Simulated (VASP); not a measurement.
Input of a VASP 6.6.1 run:

The input INCAR:

```
PREC     = Accurate       # precision mode
ENCUT    = 520            # plane-wave cutoff, eV
EDIFF    = 1E-6           # SCF threshold, eV
ISMEAR   = 0              # smearing method
SIGMA    = 0.1            # smearing width, eV
LREAL    = F              # projectors in reciprocal space
LASPH    = T              # aspherical terms in the spheres
NELM     = 100            # most SCF steps
ALGO     = Normal         # electronic algorithm
ISIF     = 2              # what is computed and relaxed
LWAVE    = F              # write WAVECAR
LCHARG   = F              # write CHGCAR
GGA      = PE             # functional
NBANDS   = 38             # bands
```

KPOINTS

```
regular mesh
0
Gamma
  6 6 6
```

The input POSCAR:

```
Hf3Ta2F
1.0
    3.1076979733      1.7942302614      3.3921721700
   -3.1076979733      1.7942302614      3.3921721700
    0.0000000000     -3.5884605229      3.3921721700
Hf Ta F
3 2 1
Direct
    0.0000000000      0.5000000000      0.0000000000
    0.5000000000      0.0000000000      0.0000000000
    0.0000000000      0.0000000000      0.5000000000
    0.6196613163      0.6196613163      0.6196613163
    0.3803386837      0.3803386837      0.3803386837
    0.0000000000      0.0000000000      0.0000000000
```

Potentials or basis: VASP PAW PBE potentials, release 64 (Hf_pv, Ta_pv, F).

Command:

```sh
$ cat potpaw_PBE.64/Hf_pv/POTCAR potpaw_PBE.64/Ta_pv/POTCAR potpaw_PBE.64/F/POTCAR > POTCAR
$ mpirun -np 1 vasp_std > vasp.out
```

Q: Predict the largest force.

A: 0.078 eV/Å.

Q: Predict the band gap on the k mesh.

A: Zero (an odd number of electrons rules out a gap without spin polarisation).

Forces on the atoms (eV/Å):
```
Hf   0.000  0.000  0.000
Hf   0.000  0.000  0.000
Hf   0.000  0.000  0.000
Ta   0.000  0.000  0.078
Ta   0.000  0.000 -0.078
F    0.000  0.000  0.000
```

Caveat: spin-orbit coupling is left out, which moves the levels of the heavy elements.

Run time: the PBE single point behind this (6 atoms in its input) took 2 min on one MPI rank of Intel Xeon Platinum 8259CL (Skylake/Cascade Lake). The host was shared with other jobs.
